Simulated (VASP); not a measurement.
# HfN (Fm-3m) in VASP: single point with PBEsol

Aim: the single point of HfN with PBEsol.

Program: VASP 6.6.1. These are calculated values, not measurements. Logs are shortened: lines on timing, memory, paths and dates and some standing lists are left out, and cuts for length are marked.

**1. The cell of the first run**

It takes space group Fm-3m (No. 225, cubic). The conventional cell has a = 4.502 Å, b = 4.502 Å, c = 4.502 Å, α = 90.00°, β = 90.00°, γ = 90.00°. Hf (site symmetry m-3m) has 6 N at 2.25 Å within 3.0 Å. N (site symmetry m-3m) has 6 Hf at 2.25 Å within 3.0 Å.

**2. Single point, PBEsol, non-collinear spin, zero start, spin-orbit coupling**

INCAR reads:

```
SYSTEM = HfN
PREC     = Accurate       ! precision mode
ENCUT    = 600            ! plane-wave cutoff, eV
EDIFF    = 1E-6           ! SCF threshold, eV
ISMEAR   = 0              ! smearing method
SIGMA    = 0.1            ! smearing width, eV
LREAL    = .False.        ! projectors in reciprocal space
LASPH    = .True.         ! aspherical terms in the spheres
NELM     = 200            ! most SCF steps
ALGO     = Normal         ! electronic algorithm
ISIF     = 2              ! what is computed and relaxed
LWAVE    = .False.        ! write WAVECAR
LCHARG   = .True.         ! write CHGCAR
LNONCOLLINEAR= .True.         ! non-collinear magnetism
MAGMOM   = 0 0 0 0 0 0    ! initial moments
LORBIT   = 11             ! projections on sites
LSORBIT  = .True.         ! spin-orbit coupling
GGA_COMPAT= .False.      
LORBMOM  = .True.       
LMAXMIX  = 4              ! l up to which the mixer works
GGA      = PS             ! functional
LVHAR    = .True.       
NBANDS   = 27             ! bands
```

KPOINTS reads:

```
Automatic mesh
0
Gamma
  16 16 16
  0 0 0
```

POSCAR reads:

```
HfN
1.0
    0.0000000000      2.2508648572      2.2508648572
    2.2508648572      0.0000000000      2.2508648572
    2.2508648572      2.2508648572      0.0000000000
Hf N
1 1
Direct
    0.0000000000      0.0000000000      0.0000000000
    0.5000000000      0.5000000000      0.5000000000
```

Potentials or basis: VASP PAW PBE potentials, release 64 (Hf_pv, N).

Run with:

```bash
> cat potpaw_PBE.64/Hf_pv/POTCAR potpaw_PBE.64/N/POTCAR > POTCAR
> mpirun -np 1 vasp_ncl > vasp.out
```

OUTCAR:

```text
SYSTEM = HfN
   PREC = Accurate
   ENCUT = 600
   EDIFF = 1E-6
   ISMEAR = 0
   LREAL = .False.
   LASPH = .True.
   NELM = 200
   ISIF = 2
   LNONCOLLINEAR = .True.
   LORBIT = 11
   LSORBIT = .True.
   GGA = PS

 ion  position               nearest neighbor table
   1  0.000  0.000  0.000-   2 2.25   2 2.25   2 2.25   2 2.25   2 2.25   2 2.25
   2  0.500  0.500  0.500-   1 2.25   1 2.25   1 2.25   1 2.25   1 2.25   1 2.25

  LATTYP: Found a face centered cubic cell.
 ALAT       =     4.5017297144

  Lattice vectors:

 A1 = (   0.0000000000,   2.2508648572,   2.2508648572)
 A2 = (   2.2508648572,   0.0000000000,   2.2508648572)
 A3 = (   2.2508648572,   2.2508648572,   0.0000000000)

Analysis of symmetry for initial positions (statically):
=====================================================================
 Subroutine PRICEL returns:
 Original cell was already a primitive cell.

 Routine SETGRP: Setting up the symmetry group for a
 face centered cubic supercell.

 Subroutine GETGRP returns: Found 48 space group operations
 (whereof 48 operations were pure point group operations)
 out of a pool of 48 trial point group operations.

The static configuration has the point symmetry O_h .

Analysis of symmetry for dynamics (positions and initial velocities):
=====================================================================
 Subroutine PRICEL returns:
 Original cell was already a primitive cell.

 Routine SETGRP: Setting up the symmetry group for a
 face centered cubic supercell.

 Subroutine GETGRP returns: Found 48 space group operations
 (whereof 48 operations were pure point group operations)
 out of a pool of 48 trial point group operations.

The dynamic configuration has the point symmetry O_h .

Analysis of structural, dynamic, and magnetic symmetry:
=====================================================================
 Subroutine PRICEL returns:
 Original cell was already a primitive cell.

 Routine SETGRP: Setting up the symmetry group for a
 face centered cubic supercell.

 Subroutine GETGRP returns: Found 48 space group operations
 (whereof 48 operations were pure point group operations)
 out of a pool of 48 trial point group operations.

The overall configuration has the point symmetry O_h .

 Subroutine INISYM returns: Found 48 space group operations
 (whereof 48 operations are pure point group operations),
 and found     1 'primitive' translations

----------------------------------------------------------------------------------------

                                     Primitive cell

  volume of cell :      22.8075

  direct lattice vectors                    reciprocal lattice vectors
     0.000000000  2.250864857  2.250864857    -0.222136837  0.222136837  0.222136837
     2.250864857  0.000000000  2.250864857     0.222136837 -0.222136837  0.222136837
     2.250864857  2.250864857  0.000000000     0.222136837  0.222136837 -0.222136837

  length of vectors
     3.183203608  3.183203608  3.183203608     0.384752288  0.384752288  0.384752288

  position of ions in fractional coordinates (direct lattice)
     0.000000000  0.000000000  0.000000000
     0.500000000  0.500000000  0.500000000

  ion indices of the primitive-cell ions
   primitive index   ion index
                 1           1
                 2           2

----------------------------------------------------------------------------------------

 KPOINTS: Automatic mesh

Automatic generation of k-mesh.
 Grid dimensions read from file:
 generate k-points for:   16   16   16

 Generating k-lattice:

  Cartesian coordinates                     Fractional coordinates (reciprocal lattice)
    -0.013883552  0.013883552  0.013883552     0.062500000  0.000000000  0.000000000
     0.013883552 -0.013883552  0.013883552     0.000000000  0.062500000  0.000000000
     0.013883552  0.013883552 -0.013883552     0.000000000  0.000000000  0.062500000

  Length of vectors
     0.024047018  0.024047018  0.024047018

  Shift w.r.t. Gamma in fractional coordinates (k-lattice)
     0.000000000  0.000000000  0.000000000

 Subroutine IBZKPT returns following result:
 ===========================================

 Found    145 irreducible k-points:

 Following reciprocal coordinates:
            Coordinates               Weight
  0.000000  0.000000  0.000000      1.000000
  0.062500  0.000000  0.000000      8.000000
  0.125000  0.000000  0.000000      8.000000
  0.187500  0.000000  0.000000      8.000000
  0.250000  0.000000  0.000000      8.000000
  0.312500  0.000000  0.000000      8.000000
[... 53 lines left out ...]
   EFERMI_NEDOS =   21; number of points for ismear=-14 and -15
   IALGO  =     38    algorithm
   IMIX   =      4    mixing-type and parameters
     AMIX     =   0.40;   BMIX     =  1.00
     AMIX_MAG =   1.60;   BMIX_MAG =  1.00
  volume/ion in A,a.u.               =      11.40        76.96
  Fermi-wavevector in a.u.,A,eV,Ry     =   1.423680  2.690366 27.577183  2.026866
  Thomas-Fermi vector in A             =   2.544252
   LORBIT       =     11    0 simple, 1 ext, 2 COOP (PROOUT), +10 PAW based schemes
   GGA     = PS    functional components
   LHFCALC =     F    Hartree Fock is set to
   AEXX    =    0.0000 exact exchange contribution
   IVDW    =     0    specifies the selected vdW correction
   LEPSILON=     F    determine dielectric tensor
   LRPA    =     F    only Hartree local field effects (RPA)
 Gauss-broadening in eV      SIGMA  =   0.10
  energy-cutoff  :      600.00
  volume of cell :       22.81
 maximum number of plane-waves:      1556
 NGX is ok and might be reduce to    28

 number of electron      15.0000002 magnetization       0.0000000      0.0000000      0.0000000

 number of electron      15.0000002 magnetization      -0.0000000     -0.0000000      0.0000000

 number of electron      15.0000002 magnetization       0.0000000      0.0000000     -0.0000000

 number of electron      15.0000002 magnetization      -0.0000000     -0.0000000     -0.0000000

 Free energy of the ion-electron system (eV)
  ---------------------------------------------------
  ext. energy  EPLUGINS =         0.00000000
  ---------------------------------------------------
  free energy    TOTEN  =       -23.65091240 eV

  energy without entropy =      -23.64807617  energy(sigma->0) =      -23.64949429

 E-fermi :   8.2632     XC(G=0): -12.9527

 val. band max:        8.2595257716   @ k =  -0.4375   0.3125   0.1250
 cond. band min:       8.2714077592   @ k =   0.3750   0.1250   0.0000
 fundamental gap:      0.0118819875
 Fermi energy:         8.2631919046

 k-point     1 :       0.0000    0.0000    0.0000
  band No.  band energies     occupation
      1     -27.5548      1.00000
      2     -27.5548      1.00000
      3     -20.5002      1.00000
      4     -20.5002      1.00000
      5     -20.5002      1.00000
      6     -20.5002      1.00000
[... 709 lines left out ...]
     26      11.3361      0.00000
     27      18.6734      0.00000

 [... further k-points ...]
[... 5 lines left out ...]
  --------------------------------------------------------------------------------------
  -------------------------------------------------------------------------------------
  Total       -0.3047738     -0.3047738     -0.3047738     -0.0000000      0.0000000      0.0000000
  in kB      -21.4096712    -21.4096712    -21.4096712     -0.0000000      0.0000000      0.0000000
  external PRESSURE =     -21.4096712 kB  Pullay stress =       0.0000000 kB

 VOLUME and BASIS-vectors are now :
 -----------------------------------------------------------------------------
  energy-cutoff  :      600.00
  volume of cell :       22.81
      direct lattice vectors                 reciprocal lattice vectors
     0.000000000  2.250864857  2.250864857    -0.222136837  0.222136837  0.222136837
     2.250864857  0.000000000  2.250864857     0.222136837 -0.222136837  0.222136837
     2.250864857  2.250864857  0.000000000     0.222136837  0.222136837 -0.222136837

 POSITION                                       TOTAL-FORCE (eV/Angst)
 -----------------------------------------------------------------------------------
      0.00000      0.00000      0.00000         0.000000      0.000000      0.000000
      2.25086      2.25086      2.25086        -0.000000     -0.000000     -0.000000
 -----------------------------------------------------------------------------------
    total drift:                                0.000000      0.000000      0.000000

  FREE ENERGIE OF THE ION-ELECTRON SYSTEM (eV)
  ---------------------------------------------------
  free  energy   TOTEN  =       -23.6509124034 eV

  energy  without entropy=      -23.6480761711  energy(sigma->0) =      -23.64949429

 orbital moment (x)

 # of ion     p       d       tot
 ----------------------------------------
  1         0.000  -0.000   0.000
  2         0.000   0.000   0.000
 ----------------------------------------
            0.000  -0.000   0.000

 orbital moment (y)

 # of ion     p       d       tot
 ----------------------------------------
  1         0.000   0.000   0.000
  2         0.000   0.000   0.000
 ----------------------------------------
            0.000   0.000   0.000

 orbital moment (z)

 # of ion     p       d       tot
 ----------------------------------------
  1         0.000   0.000   0.000
  2         0.000   0.000   0.000
 ----------------------------------------
            0.000   0.000   0.000

 Spin-Orbit-Coupling matrix elements

 Ion:    1  E_soc:     -1.2964152
 l=   1
     0.0000000    -0.2088950    -0.2088950
    -0.2088950     0.0000000    -0.2088950
    -0.2088950    -0.2088950     0.0000000
 l=   2
     0.0000000    -0.0020608     0.0000000    -0.0020608    -0.0051134
    -0.0020608     0.0000000    -0.0038351    -0.0020608    -0.0012784
     0.0000000    -0.0038351     0.0000000    -0.0038351     0.0000000
    -0.0020608    -0.0020608    -0.0038351     0.0000000    -0.0012784
    -0.0051134    -0.0012784     0.0000000    -0.0012784     0.0000000
 l=   3
     0.0000000     0.0000000     0.0000000     0.0000000     0.0000000     0.0000000     0.0000000
     0.0000000     0.0000000     0.0000000     0.0000000     0.0000000     0.0000000     0.0000000
     0.0000000     0.0000000     0.0000000     0.0000000     0.0000000     0.0000000     0.0000000
     0.0000000     0.0000000     0.0000000     0.0000000     0.0000000     0.0000000     0.0000000
     0.0000000     0.0000000     0.0000000     0.0000000     0.0000000     0.0000000     0.0000000
     0.0000000     0.0000000     0.0000000     0.0000000     0.0000000     0.0000000     0.0000000
     0.0000000     0.0000000     0.0000000     0.0000000     0.0000000     0.0000000     0.0000000

 Ion:    2  E_soc:     -0.0004028
 l=   1
     0.0000000    -0.0000671    -0.0000671
    -0.0000671     0.0000000    -0.0000671
    -0.0000671    -0.0000671     0.0000000
 l=   2
     0.0000000     0.0000000     0.0000000     0.0000000     0.0000000
     0.0000000     0.0000000     0.0000000     0.0000000     0.0000000
     0.0000000     0.0000000     0.0000000     0.0000000     0.0000000
     0.0000000     0.0000000     0.0000000     0.0000000     0.0000000
     0.0000000     0.0000000     0.0000000     0.0000000     0.0000000
 l=   3
     0.0000000     0.0000000     0.0000000     0.0000000     0.0000000     0.0000000     0.0000000
     0.0000000     0.0000000     0.0000000     0.0000000     0.0000000     0.0000000     0.0000000
     0.0000000     0.0000000     0.0000000     0.0000000     0.0000000     0.0000000     0.0000000
     0.0000000     0.0000000     0.0000000     0.0000000     0.0000000     0.0000000     0.0000000
     0.0000000     0.0000000     0.0000000     0.0000000     0.0000000     0.0000000     0.0000000
     0.0000000     0.0000000     0.0000000     0.0000000     0.0000000     0.0000000     0.0000000
     0.0000000     0.0000000     0.0000000     0.0000000     0.0000000     0.0000000     0.0000000

 total charge

# of ion       s       p       d       tot
------------------------------------------
    1        0.296   6.644   1.796   8.735
    2        1.225   2.494   0.000   3.719
--------------------------------------------------
tot          1.521   9.137   1.796  12.454

 magnetization (x)

# of ion       s       p       d       tot
------------------------------------------
    1        0.000   0.000   0.000   0.000
    2       -0.000   0.000   0.000   0.000
--------------------------------------------------
tot         -0.000   0.000   0.000   0.000

 magnetization (y)

# of ion       s       p       d       tot
------------------------------------------
    1        0.000   0.000  -0.000   0.000
    2        0.000   0.000   0.000   0.000
--------------------------------------------------
tot          0.000   0.000  -0.000   0.000

 magnetization (z)

# of ion       s       p       d       tot
------------------------------------------
    1        0.000  -0.000   0.000  -0.000
    2       -0.000   0.000   0.000   0.000
--------------------------------------------------
tot         -0.000   0.000   0.000   0.000
```

Wall time 3.6 min (1 thread of Oxide Virtual Turin-like, shared host); peak memory 0.32 GiB.

Results:

```
Free energy                                           : -23.6509 eV
Pressure                                              : -2.1 GPa
Net moment                                            : 0.00 μB per cell
Valence electrons inside the program's atomic spheres : Hf 8.73; N 3.72
```

Moments on the atoms (μB; x, y, z):
```
Hf  0.00 0.00 0.00
N   0.00 0.00 0.00
```

Caveat: the PAW data sets were made with another functional, which shifts forces and pressure a little.
